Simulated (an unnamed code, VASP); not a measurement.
# Two plane-wave programs on TiAl

```
CELL_PARAMETERS angstrom
3.36696 0.00000 0.00000
0.00000 3.36696 0.00000
0.00000 0.00000 3.01242
ATOMIC_POSITIONS crystal
Ti 0.00000 0.00000 0.00000
Al 0.50000 0.50000 0.50000
```

Alike in both runs: task single point; functional LDA; k mesh 16 × 16 × 16; occupations gaussian, width 0.15 eV; no spin polarisation.

|  | VASP | unnamed code |
| --- | --- | --- |
| version | VASP 6.6.1 | unnamed code |
| potentials or method | VASP PAW LDA potentials, release 64 (Ti_sv, Al), cutoff 520 eV | scalar-relativistic, plane waves, PAW |
| valence electrons in the cell | 15 | 15 |

|  | VASP | unnamed code | unnamed code less VASP |
| --- | --- | --- | --- |
| gap on the k mesh at the Fermi level (eV) | none | none | - |
| pressure (GPa) | -10.8 | -10.9 | -0.14 |
| traceless stress, the component that is largest in VASP (GPa) | -1.60 | -1.59 | +0.007 |

LDA's correlation is that of Perdew and Zunger in VASP and of Perdew and Wang (1992) in the unnamed code. A gap of «none» marks a metal or a gap that the smearing closes.

Time and hardware:

- unnamed code: 3.4 s of wall time on 1 thread of an AMD EPYC 9R45 (Zen 5), started by `dft run input.yaml --threads 1 --pin off --max-ram 2048MiB --backend cpu --events-out ev --progress --plain --runs-dir out`.

Each run was timed once on a shared host, so it is rough. A time includes anything else that the run computed. The unnamed code was a development build.
